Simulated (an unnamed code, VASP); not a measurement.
**Two plane-wave programs on LuAlN2**

Contents of POSCAR:

```
LuAlN2
1.0
    1.5700210858      0.9064520965      5.0619872456
   -1.5700210858      0.9064520965      5.0619872456
    0.0000000000     -1.8129041931      5.0619872456
Al Lu N
1 1 2
Direct
    1.0000000000      0.0000000000      0.0000000000
    0.5000000000      0.5000000000      0.5000000000
    0.2595166144      0.2595166144      0.2595166144
    0.7404833856      0.7404833856      0.7404833856
```

INCAR.step1

```
ALGO = Normal
EDIFF = 1E-5
ENCUT = 520
GGA = PE
ISIF = 2
ISMEAR = 0
KPAR = 4
LASPH = True
LREAL = False
LWAVE = True
NBANDS = 27
NELM = 100
PREC = Accurate
SIGMA = 0.01
```

File INCAR.step2:

```
ALGO = Normal
EDIFF = 1E-6
ENCUT = 520
GGA = PE
HFSCREEN = 0.2079
ISIF = 2
ISMEAR = 0
ISTART = 1
KPAR = 4
LASPH = True
LCHARG = True
LHFCALC = True
LREAL = False
LVHAR = True
LWAVE = False
NBANDS = 27
NELM = 100
PREC = Accurate
PRECFOCK = Normal
SIGMA = 0.01
```

File KPOINTS:

```
k-points
0
Gamma
  6 6 6
```

Input for the unnamed code:

```yaml
crystal:
  lattice:
    - [1.5700210858, 0.9064520965, 5.0619872456]
    - [-1.5700210858, 0.9064520965, 5.0619872456]
    - [0.0, -1.8129041931, 5.0619872456]
  atoms:
    - { symbol: Al, position: [1.0, 0.0, 0.0] }
    - { symbol: Lu, position: [0.5, 0.5, 0.5] }
    - { symbol: "N", position: [0.2595166144, 0.2595166144, 0.2595166144] }
    - { symbol: "N", position: [0.7404833856, 0.7404833856, 0.7404833856] }
kpoints:
  mp_grid: { grid: [6, 6, 6] }
  band_path:
    path:
      - [0.0, 0.0, 0.0]
      - [0.5, 0.5, 0.5]
      - [0.8119558605, 0.1880441395, 0.5]
      - [0.5, -0.1880441395, 0.1880441395]
      - [0.5, 0.0, 0.0]
      - [0.3440220698, -0.3440220698, 0.0]
      - [0.6559779302, 0.0, 0.3440220698]
      - [0.5, 0.0, 0.5]
    npoints: 1
hamiltonian:
  xc: hse06
scf:
  occupations: { method: fixed }
  n_extra_bands: 5
output:
  forces: true
  stress: true
  eigenvalues: true
```

Alike in both runs: task single point; functional HSE06; k mesh 6 × 6 × 6; no spin polarisation.

|  | VASP | unnamed code |
| --- | --- | --- |
| version | VASP 6.6.1 | unnamed code |
| potentials or method | VASP PAW PBE potentials, release 64 (Al, Lu, N) | plane waves, PAW |
| plane-wave cutoff (eV) | 520 | 420 |
| occupations | gaussian, width 0.01 eV | fixed |
| valence electrons in the cell | 38 | 38 |

```csv
,VASP,unnamed code,unnamed code less VASP
gap on the k mesh at the Fermi level (eV),1.76,1.75,-0.012
pressure (GPa),1.5,0.5,-0.97
"traceless stress, the component that is largest in VASP (GPa)",-0.52,-0.49,+0.025
rms of the force components (eV/Å),0.054,0.022,-0.0318
```

Atom by atom the forces differ by 0.032 eV/Å (rms over components). The unnamed code's warnings: stress exchange threshold loose, stress scf threshold loose.

Spin-orbit coupling is off throughout.
